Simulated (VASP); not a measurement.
Wanted: the native input for a VASP 6.6.1 run.

```
Task                   : single point
Functional             : PBE
Potentials or basis    : VASP PAW PBE potentials, release 64 (Ca_sv, Sn_d, N)
Cutoff                 : 520 eV
k mesh                 : 6 × 2 × 4
Occupations            : gaussian, width 0.1 eV
Spin                   : no spin polarisation
Dipole correction      : no
Further INCAR settings : ALGO = Normal; EDIFF = 1e-06; NBANDS = 74
```

The structure of CaSn3N2 lies in POSCAR:

```
CaSn3N2
1.0
    3.3567889570      0.0000000000      0.0000000000
    0.0000000000     11.5749157951      0.0000000000
    0.0000000000      0.0000000000      6.1510629746
Ca Sn N
2 6 4
Direct
    0.0000000000      0.0000000000      0.0682794673
    0.5000000000      0.5000000000      0.9317205327
    0.0000000000      0.2360553982      0.7558667609
    0.0000000000      0.7639446018      0.7558667609
    0.5000000000      0.2639446018      0.2441332391
    0.5000000000      0.7360553982      0.2441332391
    0.5000000000      0.0000000000      0.5934844644
    0.0000000000      0.5000000000      0.4065155356
    0.5000000000      0.1345620151      0.9191357651
    0.5000000000      0.8654379849      0.9191357651
    0.0000000000      0.3654379849      0.0808642349
    0.0000000000      0.6345620151      0.0808642349
```

The cell was generated, and may not be a known phase.

One way to write it, as run:

INCAR

```
ALGO     = Normal         # electronic algorithm
EDIFF    = 1E-6           # SCF threshold, eV
ENCUT    = 520            # plane-wave cutoff, eV
GGA      = PE             # functional
ISIF     = 2              # what is computed and relaxed
ISMEAR   = 0              # smearing method
LASPH    = True           # aspherical terms in the spheres
LCHARG   = False          # write CHGCAR
LREAL    = False          # projectors in reciprocal space
LWAVE    = False          # write WAVECAR
NBANDS   = 74             # bands
NELM     = 100            # most SCF steps
PREC     = Accurate       # precision mode
SIGMA    = 0.1            # smearing width, eV
```

KPOINTS

```
k-points
0
Gamma
  6 2 4
```

Potentials or basis: VASP PAW PBE potentials, release 64 (Ca_sv, Sn_d, N).

Launch:

```sh
$ cat potpaw_PBE.64/Ca_sv/POTCAR potpaw_PBE.64/Sn_d/POTCAR potpaw_PBE.64/N/POTCAR > POTCAR
$ mpirun -np 1 vasp_std > vasp.out
```

It gave:

- Pressure: 0.2 GPa
- Largest force: 0.038 eV/Å
- Band gap on the k mesh: zero (bands 62 and 63 overlap by 0.88 eV)

Caveat: spin-orbit coupling is left out, which moves the levels of the heavy elements.

It took 4.4 min on 1 thread of Intel(R) Xeon(R) 6975P-C (Granite Rapids), with other jobs on the host, peak memory 0.54 GiB.
